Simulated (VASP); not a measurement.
The system is HfN.

```xyz
2
Lattice="0.0000 2.0680 2.0680 2.0680 0.0000 2.0680 2.0680 2.0680 0.0000" Properties=species:S:1:pos:R:3 pbc="T T T"
Hf    0.0000    0.0000    0.0000
N     2.0680    2.0680    2.0680
```

This cell differs from its parent crystal: W replaced by Hf, lengths x 1.033, strained.

Base run:

| Quantity | Value |
| --- | --- |
| Program | VASP 6.6.1 |
| Functional | PBE |
| Potentials or basis | VASP PAW PBE potentials, release 64 (Hf_pv, N) |
| Cutoff | 600 eV |
| k mesh | 8 × 8 × 8 |
| Occupations | gaussian, width 0.1 eV |
| Spin | no spin polarisation |

Its results: band gap on the k mesh zero (an odd number of electrons rules out a gap without spin polarisation); pressure 135.8 GPa.

Q: The run is repeated on the same cell with these changes: k mesh from 8 × 8 × 8 to 18 × 18 × 18. What comes out?

A: Band gap on the k mesh zero (an odd number of electrons rules out a gap without spin polarisation); pressure 135.1 GPa.

Caveats: the cell stands under pressure; spin-orbit coupling is left out, which moves the levels of the heavy elements; an odd number of electrons without spin polarisation forces a metal; a magnetic or distorted state may lie lower.

Of two timed runs behind this (PBE single point; inputs of 2 atoms), the shorter took 5.5 s of wall time and the longer 22 s, on one MPI rank of Intel Xeon Platinum 8488C (Sapphire Rapids). Launch command: `mpirun -np 1 vasp_std > vasp.out`. The hosts were shared with other jobs, which can slow a run.
